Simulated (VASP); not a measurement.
Here is a VASP 6.6.1 calculation.

The input INCAR:

```
SYSTEM = Te2Mo
PREC = Accurate
ENCUT = 520
EDIFF = 1E-6
ISMEAR = -1
SIGMA = 0.05
LREAL = .False.
LASPH = .True.
NELM = 100
ALGO = Normal
ISIF = 2
LWAVE = .False.
LCHARG = .False.
GGA = PS
NBANDS = 35
```

Contents of KPOINTS:

```
regular mesh
0
Gamma
  9 9 2
  0 0 0
```

The input POSCAR:

```
Te2Mo
1.0
    3.5644974145      0.0000000000      0.0000000000
   -1.7822487073      3.0869453127      0.0000000000
    0.0000000000      0.0000000000     14.1574842452
Te Mo
4 2
Direct
    0.6666666667      0.3333333333      0.3790000000
    0.3333333333      0.6666666667      0.8790000000
    0.6666666667      0.3333333333      0.1210000000
    0.3333333333      0.6666666667      0.6210000000
    0.6666666667      0.3333333333      0.7500000000
    0.3333333333      0.6666666667      0.2500000000
```

Potentials or basis: VASP PAW PBE potentials, release 64 (Te, Mo_sv).

Command:

```sh
$ cat potpaw_PBE.64/Te/POTCAR potpaw_PBE.64/Mo_sv/POTCAR > POTCAR
$ mpirun -np 1 vasp_std > vasp.out
```

Question: Predict the pressure.

Answer: -4.6 GPa.

Question: What does it give for the largest force?

Answer: 0.569 eV/Å.

Question: Predict the band gap on the k mesh.

Answer: 0.77 eV (least direct gap 0.98 eV).

Forces on the atoms (eV/Å):
```
Te   0.000  0.000 -0.569
Te   0.000  0.000 -0.569
Te   0.000  0.000  0.569
Te   0.000  0.000  0.569
Mo   0.000  0.000  0.000
Mo   0.000  0.000  0.000
```

Caveat: the cell stands under tension; the PAW data sets were made with another functional, which shifts forces and pressure a little; spin-orbit coupling is left out, which moves the levels of the heavy elements; this functional lacks dispersion, which binds layers or chains, so the pressure and a relaxed spacing across them are unreliable. A k mesh can miss the band edges.

The PBEsol single point behind this (6 atoms in its input) took 74 s of wall time on one MPI rank of Intel Xeon 6975P-C (Granite Rapids). The host was shared with other jobs, which can slow a run.
